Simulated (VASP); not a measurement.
# Zr3O2 (P-3m1) in VASP: relaxation of cell and atoms with PBE

Aim: the relaxation of cell and atoms of Zr3O2 with PBE.

Program: VASP 6.6.1. These are calculated values, not measurements. Logs are shortened: lines on timing, memory, paths and dates and some standing lists are left out, and cuts for length are marked.

## 1. The cell of the first run

The structure is trigonal, space group P-3m1 (No. 164). The conventional cell has a = 3.885 Å, b = 3.885 Å, c = 4.690 Å, α = 90.00°, β = 90.00°, γ = 120.00°. Zr (site symmetry -3m) has 6 O at 2.33 Å and 6 Zr at 2.85 Å within 3.1 Å. Zr (site symmetry 3m) has 5 O at 2.28 to 2.50 Å and 6 Zr at 2.53 to 2.85 Å within 3.0 Å. Within 3.0 Å of O (site symmetry 3m) lie 8 Zr at 2.28 to 2.50 Å and 3 O at 2.59 Å.

## 2. Relaxation of cell and atoms, PBE

File INCAR:

```
PREC = Accurate
ENCUT = 600
EDIFF = 1E-6
ISMEAR = 0
SIGMA = 0.1
LREAL = False
LASPH = True
NELM = 60
ALGO = Normal
ISIF = 3
LWAVE = False
LCHARG = False
GGA = PE
IBRION = 2
NSW = 90
EDIFFG = -0.04
```

File KPOINTS:

```
Automatic mesh
0
Gamma
  6 6 4
```

File POSCAR:

```
Zr3O2
1.0
    3.8845141985      0.0000000000      0.0000000000
   -1.9422570992      3.3640879772      0.0000000000
    0.0000000000      0.0000000000      4.6901926643
Zr O
3 2
Direct
    0.0000000000      0.0000000000      0.0000000000
    0.3333333333      0.6666666667      0.6250000000
    0.6666666667      0.3333333333      0.3750000000
    0.3333333333      0.6666666667      0.1380000000
    0.6666666667      0.3333333333      0.8620000000
```

Potentials or basis: VASP PAW PBE potentials, release 64 (Zr_sv, O).

The run is started by

```bash
$ cat potpaw_PBE.64/Zr_sv/POTCAR potpaw_PBE.64/O/POTCAR > POTCAR
$ mpirun -np 1 vasp_std > vasp.out
```

OUTCAR:

```text
PREC = Accurate
   ENCUT = 600
   EDIFF = 1E-6
   ISMEAR = 0
   LREAL = False
   LASPH = True
   NELM = 60
   ISIF = 3
   GGA = PE
   IBRION = 2
   NSW = 90
   EDIFFG = -0.04

 ion  position               nearest neighbor table
   1  0.000  0.000  0.000-   4 2.33   5 2.33   4 2.33   5 2.33   5 2.33   4 2.33   2 2.85   3 2.85
                             2 2.85   3 2.85   2 2.85   3 2.85   2 3.69   3 3.69   2 3.69   3 3.69
   2  0.333  0.667  0.625-   4 2.28   4 2.41   5 2.50   5 2.50   5 2.50   3 2.53   3 2.53   3 2.53
                             1 2.85   1 2.85   1 2.85   1 3.69   1 3.69   1 3.69
   3  0.667  0.333  0.375-   5 2.28   5 2.41   4 2.50   4 2.50   4 2.50   2 2.53   2 2.53   2 2.53
                             1 2.85   1 2.85   1 2.85   1 3.69   1 3.69   1 3.69
   4  0.333  0.667  0.138-   2 2.28   1 2.33   1 2.33   1 2.33   2 2.41   3 2.50   3 2.50   3 2.50

   5  0.667  0.333  0.862-   3 2.28   1 2.33   1 2.33   1 2.33   3 2.41   2 2.50   2 2.50   2 2.50

  LATTYP: Found a hexagonal cell.
 ALAT       =     3.8845141985
 C/A-ratio  =     1.2074077799

  Lattice vectors:

 A1 = (   3.8845141985,   0.0000000000,   0.0000000000)
 A2 = (  -1.9422570992,   3.3640879772,   0.0000000000)
 A3 = (   0.0000000000,   0.0000000000,   4.6901926643)

Analysis of symmetry for initial positions (statically):
=====================================================================
 Subroutine PRICEL returns:
 Original cell was already a primitive cell.

 Routine SETGRP: Setting up the symmetry group for a
 hexagonal supercell.

 Subroutine GETGRP returns: Found 12 space group operations
 (whereof 12 operations were pure point group operations)
 out of a pool of 24 trial point group operations.

The static configuration has the point symmetry D_3d.

Analysis of symmetry for dynamics (positions and initial velocities):
=====================================================================
 Subroutine PRICEL returns:
 Original cell was already a primitive cell.

 Routine SETGRP: Setting up the symmetry group for a
 hexagonal supercell.

 Subroutine GETGRP returns: Found 12 space group operations
 (whereof 12 operations were pure point group operations)
 out of a pool of 24 trial point group operations.

The dynamic configuration has the point symmetry D_3d.

 Subroutine INISYM returns: Found 12 space group operations
 (whereof 12 operations are pure point group operations),
 and found     1 'primitive' translations

----------------------------------------------------------------------------------------

                                     Primitive cell

  volume of cell :      61.2907

[... 113 lines left out ...]
     AMIX_MAG =   1.60;   BMIX_MAG =  1.00
  volume/ion in A,a.u.               =      12.26        82.72
  Fermi-wavevector in a.u.,A,eV,Ry     =   1.509004  2.851604 30.981723  2.277092
  Thomas-Fermi vector in A             =   2.619383
   LORBIT       =      0    0 simple, 1 ext, 2 COOP (PROOUT), +10 PAW based schemes
   GGA     = PE    functional components
   LHFCALC =     F    Hartree Fock is set to
   AEXX    =    0.0000 exact exchange contribution
   IVDW    =     0    specifies the selected vdW correction
   LEPSILON=     F    determine dielectric tensor
   LRPA    =     F    only Hartree local field effects (RPA)
 conjugate gradient relaxation of ions
 non-spin polarized calculation
 Gauss-broadening in eV      SIGMA  =   0.10
  energy-cutoff  :      600.00
  volume of cell :       61.29
 maximum number of plane-waves:      2059
 NGX is ok and might be reduce to    32
   NGX = 15   NGY = 15   NGZ = 19

--------------------------------------- Ionic step        1  -------------------------------------------

 number of electron      48.0000004 magnetization

 Free energy of the ion-electron system (eV)
  ---------------------------------------------------
  ext. energy  EPLUGINS =         0.00000000
  ---------------------------------------------------
  free energy    TOTEN  =       -39.87645898 eV

  energy without entropy =      -39.85849082  energy(sigma->0) =      -39.86747490

------------------------ aborting loop because EDIFF is reached ----------------------------------------

  FORCE on cell =-STRESS in cart. coord.  units (eV):
  Direction    XX          YY          ZZ          XY          YZ          ZX
  --------------------------------------------------------------------------------------
  -------------------------------------------------------------------------------------
  Total       14.5126012     14.5126012      8.0435734      0.0000000      0.0000000     -0.0000000
  in kB      379.3683551    379.3683551    210.2639755      0.0000000      0.0000000     -0.0000000
  external PRESSURE =     323.0002286 kB  Pullay stress =       0.0000000 kB
[... 98 lines left out ...]
  FREE ENERGIE OF THE ION-ELECTRON SYSTEM (eV)
  ---------------------------------------------------
  free  energy   TOTEN  =       -41.3435139829 eV

  energy  without entropy=      -41.3275235121  energy(sigma->0) =      -41.33551875

 E-fermi :  10.0169     XC(G=0): -11.5552

 val. band max:       10.0133095336   @ k =   0.0000   0.1667   0.2500
 cond. band min:      10.0184947399   @ k =   0.0000   0.3333   0.2500
 fundamental gap:      0.0051852064
 Fermi energy:        10.0169325384

 k-point     1 :       0.0000    0.0000    0.0000
  band No.  band energies     occupation
      1     -39.4974      2.00000
      2     -39.2182      2.00000
      3     -39.0749      2.00000
      4     -17.7379      2.00000
      5     -17.7379      2.00000
      6     -17.5924      2.00000
[... 733 lines left out ...]
     27      11.1928      0.00000
     28      11.2949      0.00000

[... ionic steps 4 to 45 ...]

--------------------------------------- Ionic step       46  -------------------------------------------

 number of electron      47.9999994 magnetization

------------------------ aborting loop because EDIFF is reached ----------------------------------------
[... 73 lines left out ...]
--------------------------------------- Ionic step       48  -------------------------------------------

 number of electron      47.9999995 magnetization

 Free energy of the ion-electron system (eV)
  ---------------------------------------------------
  ext. energy  EPLUGINS =         0.00000000
  ---------------------------------------------------
  free energy    TOTEN  =       -42.48602504 eV

  energy without entropy =      -42.46960992  energy(sigma->0) =      -42.47781748

 E-fermi :   8.9694     XC(G=0): -11.2829

 val. band max:        8.9657830653   @ k =   0.0000   0.3333   0.2500
 cond. band min:       8.9776506340   @ k =   0.3333   0.0000   0.2500
 fundamental gap:      0.0118675687
 Fermi energy:         8.9693892522

 k-point     1 :       0.0000    0.0000    0.0000
  band No.  band energies     occupation
      1     -41.0927      2.00000
      2     -39.8265      2.00000
      3     -39.4636      2.00000
      4     -19.1682      2.00000
      5     -19.1682      2.00000
      6     -18.8465      2.00000
[... 765 lines left out ...]
  FREE ENERGIE OF THE ION-ELECTRON SYSTEM (eV)
  ---------------------------------------------------
  free  energy   TOTEN  =       -42.4860250355 eV

  energy  without entropy=      -42.4696099185  energy(sigma->0) =      -42.47781748

 reached required accuracy - stopping structural energy minimisation
```

OSZICAR:

```text
N       E                     dE             d eps       ncg     rms          rms(c)
DAV:   1     0.559030688548E+03    0.55903E+03   -0.29978E+04  1344   0.200E+03
DAV:   2     0.624083470614E+01   -0.55279E+03   -0.53836E+03  1504   0.525E+02
DAV:   3    -0.409988967722E+02   -0.47240E+02   -0.45756E+02  2152   0.130E+02
[... 485 lines left out ...]
DAV:   3    -0.424860326069E+02    0.24144E-04   -0.10578E-03  2108   0.172E-01    0.570E-02
DAV:   4    -0.424860186995E+02    0.13907E-04   -0.11634E-04  1932   0.717E-02    0.254E-02
DAV:   5    -0.424860227720E+02   -0.40725E-05   -0.23211E-05  1976   0.247E-02    0.129E-02
DAV:   6    -0.424860244769E+02   -0.17050E-05   -0.52880E-06  1440   0.130E-02    0.440E-03
DAV:   7    -0.424860250355E+02   -0.55857E-06   -0.65505E-07   916   0.626E-03
  48 F= -.42486025E+02 E0= -.42477817E+02  d E =-.224203E-02
```

It took 31 min on 1 thread of Intel Xeon Platinum 8259CL at 2.50GHz (Skylake/Cascade Lake), shared host; peak memory 0.22 GiB.

Results:

| Item | Value |
| --- | --- |
| Free energy | -42.4860 eV |
| Relaxed volume | 16.28 Å³/atom |
| Relaxed cell | a = 4.787 Å, b = 4.787 Å, c = 4.103 Å, α = 90.00°, β = 90.00°, γ = 120.00° |
| Space group after relaxing (to 0.1 Å) | P6/mmm (No. 191) |
| Energy gained by relaxing | 521.9 meV/atom |
| Ionic steps | 48 |
| Pressure after relaxing | -0.1 GPa |
| Largest force after relaxing | 0.040 eV/Å |
| Band gap on the k mesh | zero (bands 24 and 25 overlap by 1.84 eV) |

Forces in eV/Å, atoms in the order of the input:
```
Zr   0.000  0.000  0.000
Zr   0.000  0.000 -0.040
Zr   0.000  0.000  0.040
O    0.000  0.000  0.011
O    0.000  0.000 -0.011
```

Stress tensor (GPa, compression positive):
```
-0.15  0.00  0.00
 0.00 -0.15  0.00
 0.00  0.00  0.07
```

Step by step:
| step | energy change (eV) | largest force (eV/Å) | pressure (GPa) | volume (Å³) |
| --- | --- | --- | --- | --- |
| 1 | 0.0000 | 3.5794 | 32.30 | 61.29 |
| 3 | -1.4671 | 1.1219 | -4.24 | 74.06 |
| 5 | -1.6145 | 0.3521 | 0.72 | 71.85 |
| 7 | -1.6377 | 0.2329 | 0.03 | 72.26 |
| 9 | -1.7219 | 1.2836 | 0.67 | 75.54 |
| 11 | -1.7388 | 0.6972 | -0.67 | 74.81 |
| 13 | -1.7436 | 0.8523 | -0.35 | 75.06 |
| 15 | -1.7619 | 1.1083 | 0.69 | 75.49 |
| 17 | -1.8193 | 0.8806 | 0.62 | 75.92 |
| 19 | -1.8051 | 1.8683 | 3.20 | 77.72 |
| 21 | -1.9073 | 0.7520 | 0.47 | 77.42 |
| 23 | -2.0112 | 0.4977 | -4.93 | 83.01 |
| 25 | -2.0936 | 0.4625 | -2.64 | 82.73 |
| 27 | -2.1635 | 0.5902 | 1.66 | 82.32 |
| 29 | -2.3284 | 0.5475 | 3.25 | 82.83 |
| 31 | -2.5205 | 0.2057 | -4.63 | 84.97 |
| 33 | -2.5979 | 0.1016 | -1.41 | 81.63 |
| 35 | -2.6050 | 0.0826 | 0.72 | 80.79 |
| 37 | -2.6060 | 0.0582 | 0.26 | 81.04 |
| 39 | -2.6064 | 0.0880 | -0.16 | 81.45 |
| 41 | -2.6067 | 0.0538 | -0.03 | 81.35 |
| 43 | -2.6071 | 0.1419 | -0.22 | 81.59 |
| 45 | -2.6075 | 0.0958 | -0.16 | 81.49 |
| 47 | -2.6086 | 0.0709 | -0.13 | 81.46 |
| 48 | -2.6096 | 0.0399 | -0.07 | 81.41 |

Final structure:
```cif
data_structure
_symmetry_space_group_name_H-M 'P 1'
_symmetry_Int_Tables_number 1
_cell_length_a 4.7867
_cell_length_b 4.7867
_cell_length_c 4.1025
_cell_angle_alpha 90.000
_cell_angle_beta 90.000
_cell_angle_gamma 120.000
_cell_volume 81.41
loop_
_atom_site_label
_atom_site_type_symbol
_atom_site_fract_x
_atom_site_fract_y
_atom_site_fract_z
_atom_site_occupancy
Zr1 Zr 0.00000 0.00000 0.00000 1
Zr2 Zr 0.33333 0.66667 0.50398 1
Zr3 Zr 0.66667 0.33333 0.49602 1
O1 O 0.33333 0.66667 0.00346 1
O2 O 0.66667 0.33333 0.99654 1
```

Caveat: the volume moved by over 15 % at a fixed basis, so the end points are rough.
